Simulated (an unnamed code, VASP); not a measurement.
# One calculation of Mo, two programs

```
Mo
1.0
    -1.58001    1.58001    1.58001
     1.58001   -1.58001    1.58001
     1.58001    1.58001   -1.58001
Mo
1
Cartesian
  0.0000 0.0000 0.0000
```

Alike in both runs: functional PBE; k mesh 16 × 16 × 16; occupations fermi-dirac, width 0.03 eV; no spin polarisation.

The unnamed code relaxed the structure, and its values are those at the end. VASP's run is a single point on that final structure, the one shown.

|  | VASP | unnamed code |
| --- | --- | --- |
| version | VASP 6.6.1 | unnamed code |
| potentials or method | VASP PAW PBE potentials, release 64 (Mo_sv) | PAW with the unnamed code's earlier generated frozen-core files (soft_1), scalar-relativistic |
| plane-wave cutoff (eV) | 500 | 450 |
| valence electrons in the cell | 14 | 14 |

|  | VASP | unnamed code | unnamed code less VASP |
| --- | --- | --- | --- |
| gap on the k mesh at the Fermi level (eV) | none | none | - |
| pressure (GPa) | 0.5 | 0.0 | -0.54 |

A gap of «none» marks a metal or a gap that the smearing closes. The functional is the same, so the differences come from potentials, cutoffs and numerics.

Cost of the runs:

|  | unnamed code | VASP |
| --- | --- | --- |
| wall time | 7.1 s | not given |
| run on | 1 thread | 1 core |
| processor | Arm Neoverse V2 | Intel Xeon 6975P-C (Granite Rapids) |
| launch command | `dft run input.yaml --threads 1 --pin off --max-ram 2048MiB --backend cpu --events-out ev --progress --plain --runs-dir out` | `mpirun -np 1 vasp_std > vasp.out` |

Each run was timed once on a shared host, so it is rough. The unnamed code's time covers its whole relaxation, of 5 steps. The unnamed code was a development build. These times show the scale of the cost.
